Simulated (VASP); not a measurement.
Set up this calculation in VASP 6.6.1, as the native input.

- Task: single point
- Functional: PBE
- Dispersion: D3(BJ)
- Potentials or basis: VASP PAW PBE potentials, release 64 (Sb_d_GW, Ga_d, O, C)
- Cutoff: 520 eV
- k mesh: 6 × 6 × 1
- Occupations: gaussian, width 0.1 eV
- Spin: no spin polarisation
- Dipole correction: yes
- Further INCAR settings: ALGO = Normal; EDIFF = 1e-06; NBANDS = 42; NELMDL = -8

The structure of Ga2Sb2CO lies in POSCAR:

```
Ga2Sb2CO
1.0
    4.3343814647      0.0000000000      0.0000000000
   -2.1671907324      3.7536844581      0.0000000000
    0.0000000000      0.0000000000     23.6197422994
Sb Ga O C
2 2 1 1
Direct
    0.0000000000      0.0000000000      0.1693498578
    0.3333333333      0.6666666667      0.3259656336
    0.3333333333      0.6666666667      0.2068080104
    0.6666666667      0.3333333333      0.3585874135
    0.8888888889      0.7777777778      0.5025347927
    0.8888888889      0.7777777778      0.5512228768
```

These files were run (other wordings do the same):

INCAR

```
SYSTEM = Ga2Sb2CO
PREC = Accurate
ENCUT = 520
EDIFF = 1E-6
ISMEAR = 0
SIGMA = 0.1
LREAL = .False.
LASPH = .True.
NELM = 120
ALGO = Normal
ISIF = 2
LWAVE = .False.
LCHARG = .False.
LDIPOL = .True.
IDIPOL = 3
DIPOL = 0.5 0.5 0.352
GGA = PE
IVDW = 12
NBANDS = 42
GGA_COMPAT = .False.
NELMDL = -8
```

KPOINTS

```
Automatic mesh
0
Gamma
  6 6 1
  0 0 0
```

Potentials or basis: VASP PAW PBE potentials, release 64 (Sb_d_GW, Ga_d, O, C).

Command:

```sh
$ cat potpaw_PBE.64/Sb_d_GW/POTCAR potpaw_PBE.64/Ga_d/POTCAR potpaw_PBE.64/O/POTCAR potpaw_PBE.64/C/POTCAR > POTCAR
$ mpirun -np 1 vasp_std > vasp.out
```

Results of the run:

The largest force is 0.695 eV/Å. The band gap on the k mesh is 0.04 eV (least direct gap 0.14 eV) and the dispersion energy per atom is -0.164 eV.

Caveat: spin-orbit coupling is left out, which moves the levels of the heavy elements.

It took 7.6 min on 1 thread of Intel(R) Xeon(R) Platinum 8259CL CPU @ 2.50GHz (Skylake/Cascade Lake) (shared host), peak memory 0.6 GiB.
